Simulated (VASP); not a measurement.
A run of VASP 6.6.1:

Contents of INCAR:

```
SYSTEM = FrF
ALGO = Normal
EDIFF = 1E-6
ENCUT = 600
GGA = PS
GGA_COMPAT = .FALSE.
ISIF = 2
ISMEAR = 0
LASPH = .TRUE.
LCHARG = .FALSE.
LREAL = .FALSE.
LWAVE = .FALSE.
NBANDS = 15
NELM = 120
PREC = Accurate
SIGMA = 0.05
```

Contents of KPOINTS:

```
k-points
0
G
  6 6 6
  0 0 0
```

The input POSCAR:

```
FrF
1.0
    3.6965888231      0.0000000000      0.0000000000
    0.0000000000      3.6965888231      0.0000000000
    0.0000000000      0.0000000000      3.6965888231
Fr F
1 1
Direct
    0.0000000000      0.0000000000      0.0000000000
    0.5000000000      0.5000000000      0.5000000000
```

Potentials or basis: VASP PAW PBE potentials, release 64 (Fr_sv, F).

Command:

```sh
$ cat potpaw_PBE.64/Fr_sv/POTCAR potpaw_PBE.64/F/POTCAR > POTCAR
$ mpirun -np 1 vasp_std > vasp.out
```

Hardware: 1 thread of Intel(R) Xeon(R) Platinum 8488C (Sapphire Rapids), on a shared host.

Problem. Estimate the wall time of this run.

Solution. It took 14 s on 1 thread of Intel(R) Xeon(R) Platinum 8488C (Sapphire Rapids) (shared host), peak memory 0.19 GiB. Counts: scf iterations 14, k points 20.
